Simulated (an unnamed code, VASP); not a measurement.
**SiNi3: VASP and the unnamed code over several settings**

```xyz
4
Lattice="1.2928 0.7464 7.6620 -1.2928 0.7464 7.6620 0.0000 -1.4928 7.6620" Properties=species:S:1:pos:R:3 pbc="T T T"
Ni    0.0000    0.0000    5.8553
Ni    0.0000    0.0000   11.4930
Ni    0.0000    0.0000   17.1307
Si    0.0000    0.0000    0.0000
```

Single points on this cell with VASP 6.6.1 and the unnamed code. Each row is one pair of runs. Alike in all rows: smearing: fermi-dirac, width 0.05 eV; the unnamed code's potentials, cutoff: unnamed-code PAW, 420 eV.

```csv
level,spin,k mesh,"VASP's potentials, cutoff","pressure (GPa), VASP","pressure (GPa), the unnamed code","rms of the force components (eV/Å), VASP","rms of the force components (eV/Å), the unnamed code","net moment per atom (μB), VASP","net moment per atom (μB), the unnamed code"
PBEsol,"collinear, typed start",12 × 12 × 12,"VASP PAW PBE potentials, release 64 (Ni, Si), 520 eV",-5.9,-6.3,0.010,0.024,0.10,0.12
PBEsol,"collinear, zero start",10 × 10 × 10,"VASP PAW PBE potentials, release 64 (Ni, Si), 520 eV",?,-6.4,?,0.027,-,-
PBEsol,"collinear, typed start",10 × 10 × 10,"VASP PAW PBE potentials, release 64 (Ni, Si), 520 eV",-5.6,-6.0,0.001,0.014,0.20,0.20
PBEsol,"collinear, typed start",10 × 10 × 10,"VASP PAW PBE potentials, release 64 (Ni, Si), 540 eV",-2.6,-3.1,0.129,0.117,0.55,0.55
```

Fill in what VASP gave in row 2.

pressure (GPa): -6.0; rms of the force components (eV/Å): 0.012.

VASP's potentials hold 34 valence electrons a cell and the unnamed code's 58, so a difference there can come from the potentials and not from the codes.

Wall times: PBEsol single point in the unnamed code (4 runs), 6.6 to 59 s each on 1 to 2 threads. They ran on various Arm Neoverse and Intel Xeon processors. The times give a sense of scale, and aren't a controlled comparison. The hosts were shared with other jobs. The unnamed code was a development build.
